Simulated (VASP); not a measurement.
**Bi2Se3: single point with PBE**

The system is Bi2Se3.

```
Bi Se
1.0
     2.14600    1.23899   10.69488
    -2.14600    1.23899   10.69488
     0.00000   -2.47798   10.69488
Bi Se
2 3
Cartesian
  0.0000 0.0000 12.6925
  0.0000 0.0000 19.3921
  0.0000 0.0000 0.0000
  0.0000 0.0000 7.0917
  0.0000 0.0000 24.9930
```

This cell differs from its parent crystal: strain +0.025 along x and y, +0.025 along z.

```
Program             : VASP 6.6.1
Task                : single point
Functional          : PBE
Potentials or basis : VASP PAW PBE potentials, release 64 (Bi_d, Se)
Cutoff              : 520 eV
k mesh              : 6 × 6 × 6
Occupations         : gaussian, width 0.05 eV
Spin                : no spin polarisation
```

The pressure is -3.3 GPa and the largest force is 0.530 eV/Å. The band gap on the k mesh is 0.68 eV (least direct gap 0.70 eV).

Forces in eV/Å, atoms in the order of the input:
```
Bi   0.000  0.000  0.169
Bi   0.000  0.000 -0.169
Se   0.000  0.000  0.000
Se   0.000  0.000  0.530
Se   0.000  0.000 -0.530
```

Stress tensor (GPa, compression positive):
```
-3.33  0.00  0.00
 0.00 -3.33  0.00
 0.00  0.00 -3.13
```

Levels at points of the mesh, in eV from the valence-band top:
| k point | band 21 | band 22 | band 23 | band 24 | band 25 | band 26 | band 27 | band 28 |
| --- | --- | --- | --- | --- | --- | --- | --- | --- |
| (0.00, 0.00, 0.00) | -1.01 | -0.57 | -0.57 | -0.02 | 0.68 | 1.95 | 1.95 | 2.41 |
| (0.50, 0.00, 0.00) | -1.83 | -1.05 | -0.66 | -0.39 | 1.42 | 2.53 | 2.99 | 3.30 |
| (0.50, 0.50, 0.00) | -1.44 | -0.89 | -0.74 | -0.69 | 1.69 | 2.48 | 2.70 | 3.22 |
| (0.50, 0.50, 0.50) | -0.84 | -0.60 | -0.60 | -0.26 | 0.84 | 2.02 | 2.02 | 2.34 |

It took 11 min on 1 thread of Intel(R) Xeon(R) 6975P-C (Granite Rapids), on a shared host, peak memory 1.1 GiB.

Caveat: the cell differs from its parent crystal (strain +0.025 along x and y, +0.025 along z); the cell stands under tension; spin-orbit coupling is left out, which moves the levels of the heavy elements. A k mesh can miss the band edges.
